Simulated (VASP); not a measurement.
Set up this calculation in VASP 6.6.1, as the native input.

```yaml
Task: single point
Functional: PBE
Potentials_or_basis: VASP PAW PBE potentials, release 64 (Ga_d, Sb)
Cutoff: 500 eV
k_mesh: 12 × 12 × 12
Occupations: gaussian, width 0.1 eV
Spin: no spin polarisation
Dipole_correction: no
Further_INCAR_settings: ALGO = Normal; EDIFF = 1e-06; NBANDS = 16
```

The structure of GaSb lies in POSCAR:

```
GaSb
1.0
    0.0000000000      3.0755354502      3.0755354502
    3.0755354502      0.0000000000      3.0755354502
    3.0755354502      3.0755354502      0.0000000000
Ga Sb
1 1
Direct
    0.0000000000      0.0000000000      0.0000000000
    0.2500000000      0.2500000000      0.2500000000
```

The input as run:

INCAR

```
  PREC = Accurate
  ENCUT = 500
  EDIFF = 1E-6
  ISMEAR = 0
  SIGMA = 0.1
  LREAL = F
  LASPH = T
  NELM = 120
  ALGO = Normal
  ISIF = 2
  LWAVE = F
  LCHARG = T
  GGA = PE
  LELF = T
  LVHAR = T
  NBANDS = 16
  GGA_COMPAT = F
```

KPOINTS

```
Automatic mesh
0
Gamma
  12 12 12
```

Potentials or basis: VASP PAW PBE potentials, release 64 (Ga_d, Sb).

The run is started by

```sh
$ cat potpaw_PBE.64/Ga_d/POTCAR potpaw_PBE.64/Sb/POTCAR > POTCAR
$ mpirun -np 1 vasp_std > vasp.out
```

Results of the run:

| Item | Value |
| --- | --- |
| Pressure | 1.5 GPa |
| Band gap on the k mesh | zero (filled and empty bands touch) |

Caveat: semilocal functionals underestimate gaps, and a narrow one can read as zero; spin-orbit coupling is left out, which moves the levels of the heavy elements.

Run time: 30 s on 1 thread of Intel Xeon 8481C, on a shared host, peak memory 0.22 GiB.
